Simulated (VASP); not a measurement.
Be: single point with PBE

Be:

```
Be
1.0
     2.32370    0.00000    0.00000
    -1.16185    2.01239    0.00000
     0.00000    0.00000    3.63260
Be
2
Cartesian
  0.0000 1.3416 0.9082
  1.1618 0.6708 2.7245
```

| Property | Result |
| --- | --- |
| Program | VASP 6.6.1 |
| Task | single point |
| Functional | PBE |
| Potentials or basis | VASP PAW PBE potentials, release 64 (Be) |
| Cutoff | 520 eV |
| k mesh | 16 × 16 × 9 |
| Occupations | fermi-dirac, width 0.1 eV |
| Spin | no spin polarisation |
| Dipole correction | no |
| k mesh for the DOS | 24 × 24 × 14 |
| Occupations for the DOS | tetrahedron |
| Further INCAR settings | ALGO = Normal; EDIFF = 1e-06; NBANDS = 9 |

* Valence electrons inside the program's atomic spheres: Be 1.10

Levels at points of the mesh, in eV from the Fermi level:
| k point | band 1 | band 2 | band 3 | band 4 | band 5 | band 6 | band 7 |
| --- | --- | --- | --- | --- | --- | --- | --- |
| (0.00, 0.00, 0.00) | -10.94 | -4.11 | 1.01 | 14.99 | 14.99 | 17.74 | 17.74 |
| (0.50, 0.00, 0.00) | -4.76 | -3.08 | 3.49 | 6.28 | 6.39 | 8.82 | 9.59 |
| (0.00, 0.50, 0.00) | -4.76 | -3.08 | 3.49 | 6.28 | 6.39 | 8.82 | 9.59 |
| (0.00, 0.00, 0.50) | -8.82 | -8.82 | 10.35 | 10.35 | 16.57 | 16.57 | 16.57 |
| (0.50, 0.00, 0.50) | -3.41 | -3.41 | 1.35 | 1.35 | 11.33 | 11.33 | 14.67 |
| (0.00, 0.50, 0.50) | -3.41 | -3.41 | 1.35 | 1.35 | 11.33 | 11.33 | 14.67 |

Run time: 2.1 min on 1 thread of Intel(R) Xeon(R) Processor (Emerald Rapids) (shared host), peak memory 0.29 GiB.
